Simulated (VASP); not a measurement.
Input of a VASP 6.6.1 run:

Contents of INCAR:

```
SYSTEM = V
ALGO     = Normal         ! electronic algorithm
EDIFF    = 1E-7           ! SCF threshold, eV
EDIFFG   = -0.002         ! ionic threshold
ENCUT    = 500            ! plane-wave cutoff, eV
GGA      = PE             ! functional
GGA_COMPAT= .False.      
IBRION   = 2              ! ionic algorithm
ISIF     = 3              ! what is computed and relaxed
ISMEAR   = 0              ! smearing method
LASPH    = .True.         ! aspherical terms in the spheres
LCHARG   = .False.        ! write CHGCAR
LREAL    = .False.        ! projectors in reciprocal space
LWAVE    = .False.        ! write WAVECAR
NELM     = 120            ! most SCF steps
NELMIN   = 4            
NSW      = 100            ! ionic steps
PREC     = Accurate       ! precision mode
SIGMA    = 0.1            ! smearing width, eV
```

Contents of KPOINTS:

```
k-points
0
Gamma
  20 20 20
  0 0 0
```

The input POSCAR:

```
V
1.0
   -1.5006654681      1.5006654681      1.5006654681
    1.5006654681     -1.5006654681      1.5006654681
    1.5006654681      1.5006654681     -1.5006654681
V
1
Direct
    0.0000000000      0.0000000000      0.0000000000
```

Potentials or basis: VASP PAW PBE potentials, release 64 (V_sv).

Run with:

```bash
$ cat potpaw_PBE.64/V_sv/POTCAR > POTCAR
$ mpirun -np 1 vasp_std > vasp.out
```

What does it give for the relaxed volume?

13.47 Å³/atom.

Estimate the space group after relaxing (to 0.1 Å).

Im-3m (No. 229).

Predict the relaxed cell.

a = 2.596 Å, b = 2.596 Å, c = 2.596 Å, α = 109.47°, β = 109.47°, γ = 109.47°.

Estimate the band gap on the k mesh.

zero (an odd number of electrons rules out a gap without spin polarisation).

Step by step:
```tsv
step	energy change (eV)	largest force (eV/Å)	pressure (GPa)	volume (Å³)
1	0.0000	0.0000	-0.68	13.52
2	0.0001	0.0000	0.87	13.41
3	-0.0001	0.0000	0.00	13.47
```

Time and hardware: the PBE cell relaxation behind this took 59 s of wall time on one MPI rank of Intel Xeon 8481C. The host was shared with other jobs, which can slow a run.
